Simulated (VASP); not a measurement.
# Li3Pr (Fm-3m) in VASP: further runs

Li3Pr is run at these levels: PBE; tasks: single point.

Everything below comes from runs of VASP 6.6.1. Logs are shortened: lines on timing, memory, paths and dates and some standing lists are left out, and cuts for length are marked.

**1. The cell of the first run**

The structure is cubic, space group Fm-3m (No. 225). Conventional cell: a = 7.207 Å, b = 7.207 Å, c = 7.207 Å, α = 90.00°, β = 90.00°, γ = 90.00°. Within 4.1 Å of Pr (site symmetry m-3m) lie 14 Li at 3.12 to 3.60 Å. Within 4.1 Å of Li (site symmetry m-3m) lie 8 Li at 3.12 Å and 6 Pr at 3.60 Å. Li (site symmetry -43m) has 4 Pr at 3.12 Å and 10 Li at 3.12 to 3.60 Å within 4.1 Å.

**2. Single point, PBE, collinear spin, ferromagnetic start**

File INCAR:

```
SYSTEM = Li3Pr
PREC = Accurate ; ENCUT = 520
EDIFF = 1E-6 ; ISMEAR = -1
SIGMA = 0.05 ; LREAL = .FALSE.
LASPH = .TRUE. ; NELM = 150
ALGO = Normal ; ISIF = 2
LWAVE = .FALSE. ; LCHARG = .FALSE.
ISPIN = 2 ; MAGMOM = 2 0 0 0
LORBIT = 11 ; LMAXMIX = 6
GGA = PE ; NBANDS = 23
```

File KPOINTS:

```
regular mesh
0
G
  6 6 6
  0 0 0
```

File POSCAR:

```
Li3Pr
1.0
    0.0000000000      3.6035230921      3.6035230921
    3.6035230921      0.0000000000      3.6035230921
    3.6035230921      3.6035230921      0.0000000000
Pr Li
1 3
Direct
    0.0000000000      0.0000000000      0.0000000000
    0.5000000000      0.5000000000      0.5000000000
    0.7500000000      0.7500000000      0.7500000000
    0.2500000000      0.2500000000      0.2500000000
```

Potentials or basis: VASP PAW PBE potentials, release 64 (Pr, Li_sv).

Launch:

```
$ cat potpaw_PBE.64/Pr/POTCAR potpaw_PBE.64/Li_sv/POTCAR > POTCAR
$ mpirun -np 1 vasp_std > vasp.out
```

OUTCAR:

```text
SYSTEM = Li3Pr
   PREC = Accurate
   ENCUT = 520
   EDIFF = 1E-6
   ISMEAR = -1
   LREAL = .FALSE.
   LASPH = .TRUE.
   NELM = 150
   ISIF = 2
   ISPIN = 2
   LORBIT = 11
   GGA = PE

 ion  position               nearest neighbor table
   1  0.000  0.000  0.000-
   2  0.500  0.500  0.500-
   3  0.750  0.750  0.750-
   4  0.250  0.250  0.250-

  LATTYP: Found a face centered cubic cell.
 ALAT       =     7.2070461842

  Lattice vectors:

 A1 = (   0.0000000000,   3.6035230921,   3.6035230921)
 A2 = (   3.6035230921,   0.0000000000,   3.6035230921)
 A3 = (   3.6035230921,   3.6035230921,   0.0000000000)

Analysis of symmetry for initial positions (statically):
=====================================================================
 Subroutine PRICEL returns:
 Original cell was already a primitive cell.

 Routine SETGRP: Setting up the symmetry group for a
 face centered cubic supercell.

 Subroutine GETGRP returns: Found 48 space group operations
 (whereof 48 operations were pure point group operations)
 out of a pool of 48 trial point group operations.

The static configuration has the point symmetry O_h .

Analysis of symmetry for dynamics (positions and initial velocities):
=====================================================================
 Subroutine PRICEL returns:
 Original cell was already a primitive cell.

 Routine SETGRP: Setting up the symmetry group for a
 face centered cubic supercell.

 Subroutine GETGRP returns: Found 48 space group operations
 (whereof 48 operations were pure point group operations)
 out of a pool of 48 trial point group operations.

The dynamic configuration has the point symmetry O_h .

Analysis of structural, dynamic, and magnetic symmetry:
=====================================================================
 Subroutine PRICEL returns:
 Original cell was already a primitive cell.

 Routine SETGRP: Setting up the symmetry group for a
 face centered cubic supercell.

 Subroutine GETGRP returns: Found 48 space group operations
 (whereof 48 operations were pure point group operations)
 out of a pool of 48 trial point group operations.

The overall configuration has the point symmetry O_h .

 Subroutine INISYM returns: Found 48 space group operations
 (whereof 48 operations are pure point group operations),
 and found     1 'primitive' translations

----------------------------------------------------------------------------------------

                                     Primitive cell

  volume of cell :      93.5862

  direct lattice vectors                    reciprocal lattice vectors
     0.000000000  3.603523092  3.603523092    -0.138753100  0.138753100  0.138753100
     3.603523092  0.000000000  3.603523092     0.138753100 -0.138753100  0.138753100
     3.603523092  3.603523092  0.000000000     0.138753100  0.138753100 -0.138753100

  length of vectors
     5.096151229  5.096151229  5.096151229     0.240327419  0.240327419  0.240327419

  position of ions in fractional coordinates (direct lattice)
     0.000000000  0.000000000  0.000000000
     0.500000000  0.500000000  0.500000000
     0.750000000  0.750000000  0.750000000
     0.250000000  0.250000000  0.250000000

  ion indices of the primitive-cell ions
   primitive index   ion index
                 1           1
                 2           2
                 3           3
                 4           4

----------------------------------------------------------------------------------------

 KPOINTS: regular mesh

Automatic generation of k-mesh.
 Grid dimensions read from file:
 generate k-points for:    6    6    6

 Generating k-lattice:

  Cartesian coordinates                     Fractional coordinates (reciprocal lattice)
    -0.023125517  0.023125517  0.023125517     0.166666667  0.000000000  0.000000000
     0.023125517 -0.023125517  0.023125517     0.000000000  0.166666667  0.000000000
     0.023125517  0.023125517 -0.023125517     0.000000000  0.000000000  0.166666667

  Length of vectors
     0.040054570  0.040054570  0.040054570

  Shift w.r.t. Gamma in fractional coordinates (k-lattice)
     0.000000000  0.000000000  0.000000000

 Subroutine IBZKPT returns following result:
 ===========================================

 Found     16 irreducible k-points:

 Following reciprocal coordinates:
            Coordinates               Weight
  0.000000  0.000000  0.000000      1.000000
  0.166667  0.000000  0.000000      8.000000
  0.333333  0.000000  0.000000      8.000000
  0.500000  0.000000  0.000000      4.000000
  0.166667  0.166667  0.000000      6.000000
  0.333333  0.166667  0.000000     24.000000
[... 8 lines left out ...]
 -0.333333  0.333333  0.166667     24.000000
 -0.333333  0.500000  0.166667     12.000000
   k-points           NKPTS =     16   k-points in BZ     NKDIM =     16   number of bands    NBANDS=     23
   number of dos      NEDOS =    301   number of ions     NIONS =      4
   total plane-waves  NPLWV =  64000
   dimension x,y,z NGX =    40 NGY =   40 NGZ =   40
   dimension x,y,z NGXF=    80 NGYF=   80 NGZF=   80
   ions per type =               1   3
   NGX,Y,Z   is equivalent  to a cutoff of  13.05, 13.05, 13.05 a.u.
   NGXF,Y,Z  is equivalent  to a cutoff of  26.10, 26.10, 26.10 a.u.
 SYSTEM =  Li3Pr
   PREC   = accura    normal or accurate (medium, high low for compatibility)
   ISTART =      0    job   : 0-new  1-cont  2-samecut
   ICHARG =      2    charge: 1-file 2-atom 10-const
   ISPIN  =      2    spin polarized calculation?
   LNONCOLLINEAR =      F non collinear calculations
   LSORBIT =      F    spin-orbit coupling
   LASPH  =      T    aspherical Exc in radial PAW
   ENCUT  =  520.0 eV  38.22 Ry    6.18 a.u.   9.48  9.48  9.48*2*pi/ulx,y,z
   NELM   =    150;   NELMIN=  2; NELMDL= -5     # of ELM steps
   EDIFF  = 0.1E-05   stopping-criterion for ELM
   LREAL  =      F    real-space projection
   EDIFFG = 0.1E-04   stopping-criterion for IOM
   NSW    =      0    number of steps for IOM
   IBRION =     -1    ionic relax: 0-MD 1-quasi-New 2-CG
   NFREE  =      0    steps in history (QN), initial steepest desc. (CG)
   ISIF   =      2    stress and relaxation
   ISYM   =      2    0-nonsym 1-usesym 2-fastsym
   POTIM  = 0.5000    time-step for ionic-motion
   TEBEG  =    0.0;   TEEND  =   0.0 temperature during run
   PSTRESS=    0.0 pullay stress
   NELECT =      22.0000    total number of electrons
   NUPDOWN=      -1.0000    fix difference up-down
   EMIN   =  10.00;   EMAX   =-10.00  energy-range for DOS
   EFERMI =   0.00;   METHOD = LEGACY
   ISMEAR =    -1;   SIGMA  =   0.05  broadening in eV -4-tet -1-fermi 0-gaus
   EFERMI_NEDOS =   21; number of points for ismear=-14 and -15
   IALGO  =     38    algorithm
   IMIX   =      4    mixing-type and parameters
     AMIX     =   0.40;   BMIX     =  1.00
     AMIX_MAG =   1.60;   BMIX_MAG =  1.00
  volume/ion in A,a.u.               =      23.40       157.89
  Fermi-wavevector in a.u.,A,eV,Ry     =   1.010365  1.909314 13.889344  1.020838
  Thomas-Fermi vector in A             =   2.143350
   LORBIT       =     11    0 simple, 1 ext, 2 COOP (PROOUT), +10 PAW based schemes
   GGA     = PE    functional components
   LHFCALC =     F    Hartree Fock is set to
   AEXX    =    0.0000 exact exchange contribution
   IVDW    =     0    specifies the selected vdW correction
   LEPSILON=     F    determine dielectric tensor
   LRPA    =     F    only Hartree local field effects (RPA)
 spin polarized calculation
  energy-cutoff  :      520.00
  volume of cell :       93.59
 maximum number of plane-waves:      2565
 NGX is ok and might be reduce to    40

 number of electron      21.9999988 magnetization       4.0832866

 Free energy of the ion-electron system (eV)
  ---------------------------------------------------
  ext. energy  EPLUGINS =         0.00000000
  ---------------------------------------------------
  free energy    TOTEN  =       -10.42956581 eV

  energy without entropy =      -10.37046062  energy(sigma->0) =      -10.40001321

 E-fermi :   2.6467     XC(G=0):  -8.1633

 val. band max:        2.6341968399   @ k =   0.3333   0.1667   0.0000
 cond. band min:       2.6698668161   @ k =   0.1667   0.1667   0.0000
 fundamental gap:      0.0356699762
 Fermi energy:         2.6466605446

 spin component 1

 k-point     1 :       0.0000    0.0000    0.0000
  band No.  band energies     occupation
      1     -43.6406      1.00000
      2     -43.6378      1.00000
      3     -43.2054      1.00000
      4     -33.4736      1.00000
      5     -15.5640      1.00000
      6     -15.5640      1.00000
[... 389 lines left out ...]
      6     -15.5943      1.00000
[... 15 lines left out ...]
     22       4.7670      0.00000
     23       6.0583      0.00000
 Fermi energy:         2.6466605446

 spin component 2

 k-point     1 :       0.0000    0.0000    0.0000
  band No.  band energies     occupation
      1     -43.5613      1.00000
      2     -43.5587      1.00000
      3     -43.1888      1.00000
      4     -32.2333      1.00000
      5     -14.5331      1.00000
      6     -14.5331      1.00000
[... 405 lines left out ...]
     22       5.5839      0.00000
     23       6.7739      0.00000

------------------------ aborting loop because EDIFF is reached ----------------------------------------

  FORCE on cell =-STRESS in cart. coord.  units (eV):
  Direction    XX          YY          ZZ          XY          YZ          ZX
  --------------------------------------------------------------------------------------
  -------------------------------------------------------------------------------------
  Total        1.1457944      1.1457944      1.1457944      0.0000000      0.0000000      0.0000000
  in kB       19.6157697     19.6157697     19.6157697      0.0000000      0.0000000      0.0000000
  external PRESSURE =      19.6157697 kB  Pullay stress =       0.0000000 kB

 VOLUME and BASIS-vectors are now :
 -----------------------------------------------------------------------------
  energy-cutoff  :      520.00
  volume of cell :       93.59
      direct lattice vectors                 reciprocal lattice vectors
     0.000000000  3.603523092  3.603523092    -0.138753100  0.138753100  0.138753100
     3.603523092  0.000000000  3.603523092     0.138753100 -0.138753100  0.138753100
     3.603523092  3.603523092  0.000000000     0.138753100  0.138753100 -0.138753100

 POSITION                                       TOTAL-FORCE (eV/Angst)
 -----------------------------------------------------------------------------------
      0.00000      0.00000      0.00000         0.000000      0.000000      0.000000
      3.60352      3.60352      3.60352         0.000000      0.000000      0.000000
      5.40528      5.40528      5.40528         0.000000      0.000000      0.000000
      1.80176      1.80176      1.80176        -0.000000     -0.000000     -0.000000
 -----------------------------------------------------------------------------------
    total drift:                               -0.000000      0.000000      0.000000

  FREE ENERGIE OF THE ION-ELECTRON SYSTEM (eV)
  ---------------------------------------------------
  free  energy   TOTEN  =       -10.4295658055 eV

  energy  without entropy=      -10.3704606208  energy(sigma->0) =      -10.40001321

 total charge

# of ion       s       p       d       f       tot
--------------------------------------------------
    1        1.981   5.323   0.478   2.255  10.037
    2        2.037   0.044   0.000   0.000   2.081
    3        2.044   0.053   0.000   0.000   2.096
    4        2.044   0.053   0.000   0.000   2.096
--------------------------------------------------
tot          8.105   5.473   0.478   2.255  16.311

 magnetization (x)

# of ion       s       p       d       f       tot
--------------------------------------------------
    1       -0.015  -0.024   0.278   2.245   2.484
    2       -0.003   0.015   0.000   0.000   0.012
    3        0.013   0.022   0.000   0.000   0.035
    4        0.013   0.022   0.000   0.000   0.035
--------------------------------------------------
tot          0.009   0.034   0.278   2.245   2.566
```

Wall time 3.4 min (1 thread of Intel Xeon Platinum 8259CL at 2.50GHz (Skylake/Cascade Lake), shared host); peak memory 0.32 GiB.

Results:

```yaml
Free_energy: -10.4296 eV
Net_moment: 4.08 μB per cell
Site_moments: Pr +2.48; Li +0.01, +0.04 (each value once) μB
Valence_electrons_inside_the_program's_atomic_spheres: Pr 10.04; Li 2.08, 2.10 (each value once)
```

Caveat: the cutoff is under 1.25 times the usual one of these potentials, so pressure, stress and relaxed cells hold a basis-set (Pulay) error; the magnetic or orbital state may not be the lowest; spin-orbit coupling is left out, which moves the levels of the heavy elements; semilocal functionals describe open f shells poorly, which spoils levels, moments and volumes.

**3. Single point, PBE, collinear spin, ferromagnetic start**

This run uses another cell than the first one, of 24.39 Å³/atom.

File INCAR:

```
SYSTEM = Li3Pr
PREC     = Accurate       ! precision mode
ENCUT    = 520            ! plane-wave cutoff, eV
EDIFF    = 1E-6           ! SCF threshold, eV
ISMEAR   = -1             ! smearing method
SIGMA    = 0.05           ! smearing width, eV
LREAL    = .False.        ! projectors in reciprocal space
LASPH    = .True.         ! aspherical terms in the spheres
NELM     = 150            ! most SCF steps
ALGO     = Normal         ! electronic algorithm
ISIF     = 2              ! what is computed and relaxed
LWAVE    = .False.        ! write WAVECAR
LCHARG   = .False.        ! write CHGCAR
ISPIN    = 2              ! spin polarisation
MAGMOM   = 2 0 0 0        ! initial moments
LORBIT   = 11             ! projections on sites
LMAXMIX  = 6              ! l up to which the mixer works
GGA      = PE             ! functional
NBANDS   = 23             ! bands
```

File KPOINTS:

```
regular mesh
0
Gamma
  6 6 6
  0 0 0
```

File POSCAR:

```
Li3Pr
1.0
    0.0000000000      3.6539285447      3.6539285447
    3.6539285447      0.0000000000      3.6539285447
    3.6539285447      3.6539285447      0.0000000000
Pr Li
1 3
Direct
    0.0000000000      0.0000000000      0.0000000000
    0.5000000000      0.5000000000      0.5000000000
    0.7500000000      0.7500000000      0.7500000000
    0.2500000000      0.2500000000      0.2500000000
```

Potentials or basis: VASP PAW PBE potentials, release 64 (Pr, Li_sv).

Launch:

```
$ cat potpaw_PBE.64/Pr/POTCAR potpaw_PBE.64/Li_sv/POTCAR > POTCAR
$ mpirun -np 1 vasp_std > vasp.out
```

Wall time 5.8 min (1 thread of Intel Xeon Platinum 8259CL at 2.50GHz (Skylake/Cascade Lake), shared host); peak memory 0.31 GiB.

Results (log left out):

```
Free energy                                           : -10.4669 eV
Band gap on the k mesh                                : zero (filled and empty bands overlap)
Net moment                                            : 3.96 μB per cell
Site moments                                          : Pr +2.47; Li +0.01, +0.03 (each value once) μB
Valence electrons inside the program's atomic spheres : Pr 10.03; Li 2.08, 2.09 (each value once)
```

Levels at points of the mesh, in eV from the Fermi level:
Spin up:
```
           k point  band 9  band 10  band 11  band 12  band 13  band 14  band 15  band 16  band 17  band 18
(0.00, 0.00, 0.00)   -0.28    -0.28    -0.28    -0.07    -0.07    -0.07     0.50     0.50     0.50     0.80
(0.50, 0.00, 0.00)   -1.38    -0.31    -0.31    -0.16    -0.16    -0.07     0.54     0.62     0.62     0.86
(0.50, 0.50, 0.00)   -0.74    -0.55    -0.27    -0.27    -0.13     0.60     0.60     0.64     0.87     0.87
```
Spin down:
```csv
k point,band 7,band 8,band 9,band 10,band 11,band 12
"(0.00, 0.00, 0.00)",-17.22,-3.15,0.51,0.51,0.51,1.55
"(0.50, 0.00, 0.00)",-17.22,-1.66,-0.81,0.33,0.33,1.61
"(0.50, 0.50, 0.00)",-17.24,-1.46,-0.11,0.23,1.05,1.05
```

Caveat: the cutoff is under 1.25 times the usual one of these potentials, so pressure, stress and relaxed cells hold a basis-set (Pulay) error; the magnetic or orbital state may not be the lowest; spin-orbit coupling is left out, which moves the levels of the heavy elements; semilocal functionals describe open f shells poorly, which spoils levels, moments and volumes. The state reached can hang on the start; a lower one may exist.

**4. Single point, PBE, collinear spin, ferromagnetic start**

This run uses another cell than the first one, of 24.89 Å³/atom.

File INCAR:

```
SYSTEM = Li3Pr
ALGO = Normal ; EDIFF = 1E-6
ENCUT = 520 ; GGA = PE
ISIF = 2 ; ISMEAR = -1
ISPIN = 2 ; LASPH = .True.
LCHARG = .True. ; LELF = .True.
LMAXMIX = 6 ; LORBIT = 11
LREAL = .False. ; LVHAR = .True.
LWAVE = .False. ; MAGMOM = 2 0 0 0
NBANDS = 23 ; NELM = 150
PREC = Accurate ; SIGMA = 0.05
```

File KPOINTS:

```
k-points
0
Gamma
  6 6 6
  0 0 0
```

File POSCAR:

```
Li3Pr
1.0
    0.0000000000      3.6786180000      3.6786180000
    3.6786180000      0.0000000000      3.6786180000
    3.6786180000      3.6786180000      0.0000000000
Pr Li
1 3
Direct
    0.0000000000      0.0000000000      0.0000000000
    0.5000000000      0.5000000000      0.5000000000
    0.7500000000      0.7500000000      0.7500000000
    0.2500000000      0.2500000000      0.2500000000
```

Launch:

```
$ cat potpaw_PBE.64/Pr/POTCAR potpaw_PBE.64/Li_sv/POTCAR > POTCAR
$ mpirun -np 1 vasp_std > vasp.out
```

Wall time 22 min (1 thread of Intel Xeon Platinum 8259CL at 2.50GHz (Skylake/Cascade Lake), shared host); peak memory 0.32 GiB.

It converged, with:

```yaml
Free_energy: -10.4785 eV
Net_moment: 3.90 μB per cell
Site_moments: Pr +2.47; Li +0.01, +0.03 (each value once) μB
Valence_electrons_inside_the_program's_atomic_spheres: Pr 10.03; Li 2.07, 2.09 (each value once)
```

Levels at points of the mesh, in eV from the Fermi level:
Spin up:
| k point | band 11 | band 12 | band 13 | band 14 | band 15 | band 16 |
| --- | --- | --- | --- | --- | --- | --- |
| (0.00, 0.00, 0.00) | -0.25 | -0.07 | -0.07 | -0.07 | 0.51 | 0.51 |
| (0.50, 0.00, 0.00) | -0.27 | -0.15 | -0.15 | -0.07 | 0.55 | 0.62 |
| (0.50, 0.50, 0.00) | -0.26 | -0.26 | -0.13 | 0.60 | 0.60 | 0.64 |
Spin down:
| k point | band 7 | band 8 | band 9 | band 10 | band 11 | band 12 |
| --- | --- | --- | --- | --- | --- | --- |
| (0.00, 0.00, 0.00) | -17.24 | -3.14 | 0.51 | 0.51 | 0.51 | 1.55 |
| (0.50, 0.00, 0.00) | -17.24 | -1.66 | -0.84 | 0.34 | 0.34 | 1.62 |
| (0.50, 0.50, 0.00) | -17.26 | -1.44 | -0.15 | 0.23 | 1.04 | 1.04 |

Caveat: the cutoff is under 1.25 times the usual one of these potentials, so pressure, stress and relaxed cells hold a basis-set (Pulay) error; the magnetic or orbital state may not be the lowest; spin-orbit coupling is left out, which moves the levels of the heavy elements; semilocal functionals describe open f shells poorly, which spoils levels, moments and volumes. The state reached can hang on the start; a lower one may exist.

[end of part 1 of 3]

The gap in the log of VASP goes by the Fermi energy; the results here count the filled bands.